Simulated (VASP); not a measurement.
# MgS (Fm-3m) in VASP: G0W0 quasiparticle levels with PBE

Aim: the G0W0 quasiparticle levels of MgS with PBE.

Program: VASP 6.6.1. These are calculated values, not measurements. Logs are shortened: lines on timing, memory, paths and dates and some standing lists are left out, and cuts for length are marked.

## Step 1: The cell of the first run

The structure is cubic, space group Fm-3m (No. 225). The conventional cell has a = 5.203 Å, b = 5.203 Å, c = 5.203 Å, α = 90.00°, β = 90.00°, γ = 90.00°. Mg (site symmetry m-3m) has 6 S at 2.60 Å within 3.4 Å. S (site symmetry m-3m) has 6 Mg at 2.60 Å within 3.4 Å.

## Step 2: G0W0 quasiparticle levels, PBE

The input, POSCAR:

```
MgS
1.0
    0.0000000000      2.6015179369      2.6015179369
    2.6015179369      0.0000000000      2.6015179369
    2.6015179369      2.6015179369      0.0000000000
Mg S
1 1
Direct
    0.0000000000      0.0000000000      0.0000000000
    0.5000000000      0.5000000000      0.5000000000
```

The input, INCAR.step1:

```
PREC = Accurate
ENCUT = 500
EDIFF = 1E-8
ISMEAR = 0
SIGMA = 0.01
LREAL = F
LASPH = T
NELM = 80
ALGO = Normal
LWAVE = T
LCHARG = F
GGA = PE
```

The input, INCAR.step2:

```
PREC = Accurate
ENCUT = 500
EDIFF = 1E-8
ISMEAR = 0
SIGMA = 0.01
LREAL = F
LASPH = T
NELM = 1
ALGO = Exact
LWAVE = T
LCHARG = F
GGA = PE
NBANDS = 150
LOPTICS = T
ISTART = 1
```

The input, INCAR.step3:

```
PREC = Accurate
ENCUT = 500
EDIFF = 1E-8
ISMEAR = 0
SIGMA = 0.01
LREAL = F
LASPH = T
ALGO = EVGW0
LWAVE = F
LCHARG = F
GGA = PE
NELMGW = 1
NBANDS = 150
ENCUTGW = 150.0
NOMEGA = 96
PRECFOCK = Fast
ISTART = 1
NBANDSGW = 12
OMEGAMAX = 20
```

The input, KPOINTS:

```
Automatic mesh
0
Gamma
  6 6 6
```

Potentials or basis: VASP PAW PBE potentials, release 64 (Mg_GW, S_GW).

The run is started by

```console
cat potpaw_PBE.64/Mg_GW/POTCAR potpaw_PBE.64/S_GW/POTCAR > POTCAR
cp INCAR.step1 INCAR
mpirun -np 1 vasp_std > vasp.out
cp INCAR.step2 INCAR
mpirun -np 1 vasp_std > vasp.out
cp INCAR.step3 INCAR
mpirun -np 1 vasp_std > vasp.out
```

OUTCAR:

```text
PREC = Accurate
   ENCUT = 500
   EDIFF = 1E-8
   ISMEAR = 0
   LREAL = F
   LASPH = T
   GGA = PE
   NELMGW = 1
   ENCUTGW = 150.0
   PRECFOCK = Fast
   ISTART = 1

 ion  position               nearest neighbor table
   1  0.000  0.000  0.000-
   2  0.500  0.500  0.500-

  LATTYP: Found a face centered cubic cell.
 ALAT       =     5.2030358738

  Lattice vectors:

 A1 = (   0.0000000000,   2.6015179369,   2.6015179369)
 A2 = (   2.6015179369,   0.0000000000,   2.6015179369)
 A3 = (   2.6015179369,   2.6015179369,   0.0000000000)

Analysis of symmetry for initial positions (statically):
=====================================================================
 Subroutine PRICEL returns:
 Original cell was already a primitive cell.

 Routine SETGRP: Setting up the symmetry group for a
 face centered cubic supercell.

 Subroutine GETGRP returns: Found 48 space group operations
 (whereof 48 operations were pure point group operations)
 out of a pool of 48 trial point group operations.

The static configuration has the point symmetry O_h .

Analysis of symmetry for dynamics (positions and initial velocities):
=====================================================================
 Subroutine PRICEL returns:
 Original cell was already a primitive cell.

 Routine SETGRP: Setting up the symmetry group for a
 face centered cubic supercell.

 Subroutine GETGRP returns: Found 48 space group operations
 (whereof 48 operations were pure point group operations)
 out of a pool of 48 trial point group operations.

The dynamic configuration has the point symmetry O_h .

 Subroutine INISYM returns: Found 48 space group operations
 (whereof 48 operations are pure point group operations),
 and found     1 'primitive' translations

----------------------------------------------------------------------------------------

                                     Primitive cell

  volume of cell :      35.2136

  direct lattice vectors                    reciprocal lattice vectors
     0.000000000  2.601517937  2.601517937    -0.192195484  0.192195484  0.192195484
     2.601517937  0.000000000  2.601517937     0.192195484 -0.192195484  0.192195484
     2.601517937  2.601517937  0.000000000     0.192195484  0.192195484 -0.192195484

  length of vectors
     3.679101949  3.679101949  3.679101949     0.332892344  0.332892344  0.332892344

  position of ions in fractional coordinates (direct lattice)
     0.000000000  0.000000000  0.000000000
     0.500000000  0.500000000  0.500000000

  ion indices of the primitive-cell ions
   primitive index   ion index
                 1           1
                 2           2

----------------------------------------------------------------------------------------

 KPOINTS: Automatic mesh

Automatic generation of k-mesh.
 Grid dimensions read from file:
 generate k-points for:    6    6    6

 Generating k-lattice:

  Cartesian coordinates                     Fractional coordinates (reciprocal lattice)
    -0.032032581  0.032032581  0.032032581     0.166666667  0.000000000  0.000000000
     0.032032581 -0.032032581  0.032032581     0.000000000  0.166666667  0.000000000
     0.032032581  0.032032581 -0.032032581     0.000000000  0.000000000  0.166666667

  Length of vectors
     0.055482057  0.055482057  0.055482057

  Shift w.r.t. Gamma in fractional coordinates (k-lattice)
     0.000000000  0.000000000  0.000000000

 Subroutine IBZKPT returns following result:
 ===========================================

 Found     16 irreducible k-points:

 Following reciprocal coordinates:
            Coordinates               Weight
  0.000000  0.000000  0.000000      1.000000
  0.166667  0.000000  0.000000      8.000000
  0.333333  0.000000  0.000000      8.000000
  0.500000  0.000000  0.000000      4.000000
  0.166667  0.166667  0.000000      6.000000
  0.333333  0.166667  0.000000     24.000000
[... 8 lines left out ...]
 -0.333333  0.333333  0.166667     24.000000
 -0.333333  0.500000  0.166667     12.000000
   k-points           NKPTS =     16   k-points in BZ     NKDIM =    216   number of bands    NBANDS=    150
   number of dos      NEDOS =    301   number of ions     NIONS =      2
   total plane-waves  NPLWV =  21952
   dimension x,y,z NGX =    28 NGY =   28 NGZ =   28
   dimension x,y,z NGXF=    56 NGYF=   56 NGZF=   56
   ions per type =               1   1
   NGX,Y,Z   is equivalent  to a cutoff of  12.65, 12.65, 12.65 a.u.
   NGXF,Y,Z  is equivalent  to a cutoff of  25.30, 25.30, 25.30 a.u.
 SYSTEM =  unknown system
   PREC   = accura    normal or accurate (medium, high low for compatibility)
   ISTART =      1    job   : 0-new  1-cont  2-samecut
   ICHARG =      0    charge: 1-file 2-atom 10-const
   ISPIN  =      1    spin polarized calculation?
   LNONCOLLINEAR =      F non collinear calculations
   LSORBIT =      F    spin-orbit coupling
   LASPH  =      T    aspherical Exc in radial PAW
   ENCUT  =  500.0 eV  36.75 Ry    6.06 a.u.   6.71  6.71  6.71*2*pi/ulx,y,z
   NELM   =     60;   NELMIN=  2; NELMDL=  0     # of ELM steps
   EDIFF  = 0.1E-07   stopping-criterion for ELM
   LREAL  =      F    real-space projection
   EDIFFG = 0.1E-06   stopping-criterion for IOM
   NSW    =      0    number of steps for IOM
   IBRION =     -1    ionic relax: 0-MD 1-quasi-New 2-CG
   NFREE  =      0    steps in history (QN), initial steepest desc. (CG)
   ISIF   =      0    stress and relaxation
   ISYM   =      3    0-nonsym 1-usesym 2-fastsym
   POTIM  = 0.5000    time-step for ionic-motion
   TEBEG  =    0.0;   TEEND  =   0.0 temperature during run
   PSTRESS=    0.0 pullay stress
   NELECT =       8.0000    total number of electrons
   NUPDOWN=      -1.0000    fix difference up-down
   EMIN   =  10.00;   EMAX   =-10.00  energy-range for DOS
   EFERMI =   0.00;   METHOD = LEGACY
   ISMEAR =     0;   SIGMA  =   0.01  broadening in eV -4-tet -1-fermi 0-gaus
   EFERMI_NEDOS =   21; number of points for ismear=-14 and -15
   IALGO  =     38    algorithm
   IMIX   =      4    mixing-type and parameters
     AMIX     =   0.40;   BMIX     =  1.00
     AMIX_MAG =   1.60;   BMIX_MAG =  1.00
  volume/ion in A,a.u.               =      17.61       118.82
  Fermi-wavevector in a.u.,A,eV,Ry     =   0.998929  1.887702 13.576701  0.997859
  Thomas-Fermi vector in A             =   2.131185
   LORBIT       =      0    0 simple, 1 ext, 2 COOP (PROOUT), +10 PAW based schemes
   GGA     = PE    functional components
   LHFCALC =     T    Hartree Fock is set to
   PRECFOCK=fast      Normal, Fast or Accurate (Low or Medium for compatibility)
   ENCUT4O =  -1.0   cutoff for four orbital integrals eV
   NKREDX  =     1    reduce k-point grid by
   NKREDY  =     1    reduce k-point grid by
   NKREDZ  =     1    reduce k-point grid by
   AEXX    =    1.0000 exact exchange contribution
   HFSCREEN=    0.0000 screening length (either q_TF or 0.3 A-1)
   HFSCREENC=   0.0000 screening length for correlation (either q_TF or 0.3 A-1)
   ENCUTFOCK=  -1.0 apply spherical cutoff to Coloumb kernel
   IVDW    =     0    specifies the selected vdW correction
   LEPSILON=     F    determine dielectric tensor
   LRPA    =     F    only Hartree local field effects (RPA)
   LRPAFORCE           =     F    calculate RPA forces
   ENCUTGW             = 150.0    cutoff for response function in eV
   ENCUTGWSOFT         = 120.0    soft cutoff for Coulomb kernel in GW response function in eV
   ENCUTLF             =  -1.0    cutoff for local field effects
   NELMGW              =     1    number of iterations in solving QP/BSE equation
   NELMHF              =     1    number of iterations in the inner HF iteration
   NKREDLFX            =     1    NKREDLFY  =   1   NKREDLFZ  =   1
 non-spin polarized calculation
 Gauss-broadening in eV      SIGMA  =   0.01
  energy-cutoff  :      500.00
  volume of cell :       35.21
 maximum number of plane-waves:       911
  NGX = 16; NGY = 16; NGZ = 16
   NGX = 13   NGY = 13   NGZ = 13
 maximum number of plane-waves:       156

 QP shifts <psi_nk| G(iteration)W_0 |psi_nk>: iteration 1
 for sc-GW calculations column KS-energies equals QP-energies in previous step
 and V_xc(KS)=  KS-energies - (<T + V_ion + V_H > + <T+V_H+V_ion>^1  + <V_x>^1)

 k-point   1 :       0.0000    0.0000    0.0000
  band No.  KS-energies  QP-energies   sigma(KS)   V_xc(KS)     V^pw_x(r,r')   Z            occupation Imag(sigma)

      1      -8.9282      -9.7433     -13.7727     -12.5972     -20.8565       0.6934       2.0000       1.4178
      2       3.7431       2.7816     -14.5463     -13.2978     -16.1595       0.7702       2.0000       0.0280
      3       3.7431       2.7816     -14.5463     -13.2978     -16.1595       0.7702       2.0000       0.0280
      4       3.7431       2.7816     -14.5463     -13.2978     -16.1595       0.7702       2.0000       0.0280
      5       7.4507       7.9930      -9.3341     -10.0111      -5.5077       0.8012       0.0000      -0.0548
      6      11.6609      12.2297      -8.6418      -9.3628      -4.2766       0.7889       0.0000      -0.0749
      7      11.6609      12.2297      -8.6418      -9.3628      -4.2766       0.7889       0.0000      -0.0749
      8      11.6609      12.2297      -8.6418      -9.3628      -4.2766       0.7889       0.0000      -0.0749
      9      14.0089      14.7415      -9.5138     -10.4743      -4.5972       0.7628       0.0000      -0.1306
     10      14.0089      14.7415      -9.5138     -10.4743      -4.5972       0.7628       0.0000      -0.1306
     11      16.2930      16.2689      -7.3094      -7.2772      -1.8375       0.7458       0.0000      -0.2623
     12      16.9243      17.3658      -7.8654      -8.4562      -2.0560       0.7472       0.0000      -0.3887

 k-point   2 :       0.1667    0.0000    0.0000
  band No.  KS-energies  QP-energies   sigma(KS)   V_xc(KS)     V^pw_x(r,r')   Z            occupation Imag(sigma)
[... 225 lines left out ...]
      1      -7.2169      -7.8636     -14.7099     -13.7829     -21.4171       0.6976       2.0000       1.0452
      2      -0.0083      -1.1661     -12.6398     -11.0560     -15.3883       0.7310       2.0000       0.0767
      3       1.1637       0.0451     -13.0568     -11.5643     -15.3665       0.7495       2.0000       0.0529
      4       1.5297       0.4911     -12.9845     -11.6095     -15.0965       0.7553       2.0000       0.0468
      5       8.1418       8.7574      -9.0723      -9.8473      -5.3187       0.7943       0.0000      -0.0579
      6       9.9502      10.4080      -8.8684      -9.4449      -4.7661       0.7942       0.0000      -0.0654
      7      12.8616      13.5108      -9.0048      -9.8600      -4.0747       0.7591       0.0000      -0.1213
      8      13.5119      14.0707      -9.9220     -10.6640      -4.8781       0.7533       0.0000      -0.1233
      9      17.5151      17.9993      -9.2257      -9.8830      -3.1643       0.7367       0.0000      -0.4427
     10      18.7096      19.2019      -9.4088     -10.0683      -3.2525       0.7464       0.0000      -0.5238
     11      19.0882      19.6878      -9.8660     -10.6662      -3.7272       0.7493       0.0000      -0.5519
     12      19.3963      20.1494     -10.9733     -11.9875      -4.7139       0.7426       0.0000      -0.4817
```

It took 7.2 min on 1 thread of Intel Xeon Platinum 8375C at 2.90GHz (Ice Lake), shared host; peak memory 0.81 GiB.

What came out:

```
Quasiparticle gap                                   : 4.32 eV
Least direct quasiparticle gap                      : 5.21 eV
Band gap of the starting levels on the mesh         : 2.77 eV
Least direct gap of the starting levels on the mesh : 3.71 eV
```

Caveat: bands, screening cutoff and mesh are small and nothing is extrapolated, so the quasiparticle values aren't converged.
